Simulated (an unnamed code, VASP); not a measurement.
Two plane-wave programs on SnO

The input INCAR:

```
ALGO = Normal
DIPOL = 0.5 0.5 0.397
EDIFF = 1E-6
ENCUT = 520
GGA = PE
GGA_COMPAT = F
IDIPOL = 3
ISIF = 2
ISMEAR = 0
IVDW = 12
LASPH = T
LCHARG = T
LDIPOL = T
LELF = T
LREAL = F
LVACPOTAV = T
LVHAR = T
LWAVE = F
NBANDS = 50
NELM = 120
NELMDL = -8
PREC = Accurate
SIGMA = 0.05
```

KPOINTS

```
k-points
0
Gamma
  7 8 1
```

POSCAR

```
SnO
1.0
    3.9397257363      0.0000000000      0.0000000000
    0.0000000000      3.3762903393      0.0000000000
    0.0000000000      0.0000000000     22.8268120960
Sn O
4 4
Direct
    0.1289479772      0.2500000000      0.3138154385
    0.6289479772      0.7500000000      0.1971365945
    0.9622813105      1.0833333333      0.5969651846
    0.4622813105      0.5833333333      0.4802863405
    0.4310520228      0.7500000000      0.2846288094
   -0.0689479772      0.2500000000      0.2263232236
    0.6601772649      0.5833333333      0.5677785554
    1.1601772649      1.0833333333      0.5094729697
```

Input for the unnamed code:

```yaml
crystal:
  lattice:
    - [3.9397257363, 0.0, 0.0]
    - [0.0, 3.3762903393, 0.0]
    - [0.0, 0.0, 22.826812096]
  atoms:
    - { symbol: Sn, position: [0.1289479772, 0.25, 0.3138154385] }
    - { symbol: Sn, position: [0.6289479772, 0.75, 0.1971365945] }
    - { symbol: O, position: [0.4310520228, 0.75, 0.2846288094] }
    - { symbol: O, position: [-0.0689479772, 0.25, 0.2263232236] }
    - { symbol: Sn, position: [0.9622813105, 1.0833333333, 0.5969651846] }
    - { symbol: Sn, position: [0.4622813105, 0.5833333333, 0.4802863405] }
    - { symbol: O, position: [0.6601772649, 0.5833333333, 0.5677785554] }
    - { symbol: O, position: [1.1601772649, 1.0833333333, 0.5094729697] }
basis:
  ecutwfc: 420
kpoints:
  mp_grid: { grid: [7, 8, 1] }
hamiltonian:
  xc: pbe
  pseudopotentials: { kind: paw, paw: { folder: soft_1 } }
  dispersion: d3bj
scf:
  occupations: { method: gaussian, width: 0.05 }
output:
  forces: true
  eigenvalues: true
efield:
  axis: 3
  dipole_correction: true
  ramp_width: 0.04
```

Alike in both runs: task single point; functional PBE; dispersion D3(BJ); k mesh 7 × 8 × 1; occupations gaussian, width 0.05 eV; no spin polarisation.

|  | VASP | unnamed code |
| --- | --- | --- |
| version | VASP 6.6.1 | unnamed code |
| potentials or method | VASP PAW PBE potentials, release 64 (Sn_d, O), cutoff 520 eV | scalar-relativistic, plane waves, PAW |
| valence electrons in the cell | 80 | 80 |

The unnamed code gave:

```
gap on the k mesh at the Fermi level (eV) : 2.34
least direct gap on the mesh (eV)         : 2.51
rms of the force components (eV/Å)        : 0.032
```

Q: What did VASP give for the same quantities?

A: gap on the k mesh at the Fermi level (eV): 2.32; least direct gap on the mesh (eV): 2.50; rms of the force components (eV/Å): 0.059.

Run times:

- unnamed code: 13 s of wall time on 2 threads of an Intel Xeon 6975P-C (Granite Rapids), started by `dft run input.yaml --threads 2 --pin off --max-ram 6144MiB --backend cpu --events-out ev --progress --plain --runs-dir out`.

Each run was timed once on a shared host, so it is rough. A time includes anything else that the run computed. The unnamed code was a development build.
